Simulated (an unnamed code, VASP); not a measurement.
**ZnMo2Se4: VASP beside the unnamed code**

Contents of INCAR:

```
PREC = Accurate
ENCUT = 520
EDIFF = 1E-7
ISMEAR = -1
SIGMA = 0.05
LREAL = F
LASPH = T
NELM = 80
ALGO = Normal
ISIF = 2
LWAVE = F
LCHARG = T
GGA = PE
LELF = T
LVHAR = T
NBANDS = 41
```

File KPOINTS:

```
Automatic mesh
0
Gamma
  9 9 2
```

The input POSCAR:

```
ZnMo2Se4
1.0
    3.3133697913      0.0000000000      0.0000000000
   -1.6566848957      2.8694624114      0.0000000000
    0.0000000000      0.0000000000     17.8754050200
Mo Se Zn
2 4 1
Direct
    0.6666666667      0.3333333333      0.2392630000
    0.0000000000      0.0000000000      0.7732790000
    0.0000000000      0.0000000000      0.3332870000
    0.6666666667      0.3333333333      0.6788960000
    0.6666666667      0.3333333333      0.8669470000
    0.0000000000      0.0000000000      0.1453890000
    0.0000000000      0.0000000000      0.5199400000
```

Contents of input.yaml:

```yaml
crystal:
  lattice:
    - [3.3133697913, 0.0, 0.0]
    - [-1.6566848957, 2.8694624114, 0.0]
    - [0.0, 0.0, 17.87540502]
  atoms:
    - { symbol: Mo, position: [0.6666666667, 0.3333333333, 0.239263] }
    - { symbol: Mo, position: [0.0, 0.0, 0.773279] }
    - { symbol: Se, position: [0.0, 0.0, 0.333287] }
    - { symbol: Se, position: [0.6666666667, 0.3333333333, 0.678896] }
    - { symbol: Se, position: [0.6666666667, 0.3333333333, 0.866947] }
    - { symbol: Se, position: [0.0, 0.0, 0.145389] }
    - { symbol: Zn, position: [0.0, 0.0, 0.51994] }
hamiltonian:
  xc: pbe
  pseudopotentials: { kind: paw }
kpoints:
  mp_grid: { grid: [9, 9, 2] }
scf:
  occupations: { method: fermi_dirac, width: 0.05 }
output:
  forces: true
  stress: true
  eigenvalues: true
```

Alike in both runs: task single point; functional PBE; k mesh 9 × 9 × 2; occupations fermi-dirac, width 0.05 eV; no spin polarisation.

|  | VASP | unnamed code |
| --- | --- | --- |
| version | VASP 6.6.1 | unnamed code |
| potentials or method | VASP PAW PBE potentials, release 64 (Mo_sv, Se, Zn) | unnamed-code PAW |
| plane-wave cutoff (eV) | 520 | 420 |
| valence electrons in the cell | 64 | 104 |

```csv
,VASP,unnamed code,unnamed code less VASP
gap on the k mesh at the Fermi level (eV),0.23,0.23,+0.001
least direct gap on the mesh (eV),0.23,0.23,+0.003
pressure (GPa),-0.3,-0.5,-0.17
rms of the force components (eV/Å),0.035,0.048,+0.0134
```

Atom by atom the forces differ by 0.014 eV/Å (rms over components). VASP's potentials hold 64 valence electrons a cell and the unnamed code's 104, so a difference there can come from the potentials and not from the codes.

Noted on the unnamed code's run: odd divisions of the mesh miss points on the zone boundary, where band edges often lie, so the gap on the mesh can be too wide.

How long it took:

|  | VASP | unnamed code |
| --- | --- | --- |
| wall time | not given | 7 s |
| run on | 1 core | 4 threads |
| processor | Intel Xeon 6975P-C (Granite Rapids) | Arm Neoverse V1 |
| launch command | `mpirun -np 1 vasp_std > vasp.out` | `dft run input.yaml --threads 4 --pin off --max-ram 10240MiB --backend cpu --events-out ev --progress --plain --runs-dir out` |

Each time is that of a single run on a shared host, so it is rough. A run may also have computed things that aren't shown. The unnamed code was a development build.
